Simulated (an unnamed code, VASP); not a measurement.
Two plane-wave programs on GdMn

```
CELL_PARAMETERS angstrom
3.56237 0.00000 0.00000
0.00000 3.56237 0.00000
0.00000 0.00000 3.56237
ATOMIC_POSITIONS crystal
Gd 0.00000 0.00000 0.00000
Mn 0.50000 0.50000 0.50000
```

Alike in both runs: task single point; functional PBE; k mesh 8 × 8 × 8; occupations gaussian, width 0.05 eV; no spin polarisation; Hubbard terms Gd f U = 6.0 eV.

|  | VASP | unnamed code |
| --- | --- | --- |
| version | VASP 6.6.1 | unnamed code |
| potentials or method | VASP PAW PBE potentials, release 64 (Gd, Mn_pv) | scalar-relativistic, plane waves, PAW |
| plane-wave cutoff (eV) | 520 | 420 |
| valence electrons in the cell | 31 | 33 |

VASP gave:

| Quantity | Value |
| --- | --- |
| gap on the k mesh at the Fermi level (eV) | none |
| pressure (GPa) | -6.6 |

Problem. Which values does the unnamed code return?

Solution. gap on the k mesh at the Fermi level (eV): none; pressure (GPa): -6.2.

The programs project onto different local orbitals, so the same U acts differently, and such runs can settle in different states. A gap of «none» marks a metal or a gap that the smearing closes. VASP's potentials hold 31 valence electrons a cell and the unnamed code's 33, so a difference there can come from the potentials and not from the codes. The unnamed code's warnings: filled band counts differ across k points.

Spin-orbit coupling is off throughout.

Time and hardware:

|  | VASP | unnamed code |
| --- | --- | --- |
| wall time | not given | 4.3 s |
| run on | 1 core | 2 threads |
| processor | virtual AMD Turin | Arm Neoverse V2 |
| launch command | `mpirun -np 1 vasp_std > vasp.out` | `dft run input.yaml --threads 2 --pin off --max-ram 2662MiB --backend cpu --events-out ev --progress --plain --runs-dir out` |

Each run was timed once on a shared host, so it is rough. A run may also have computed things that aren't shown. The unnamed code was a development build.
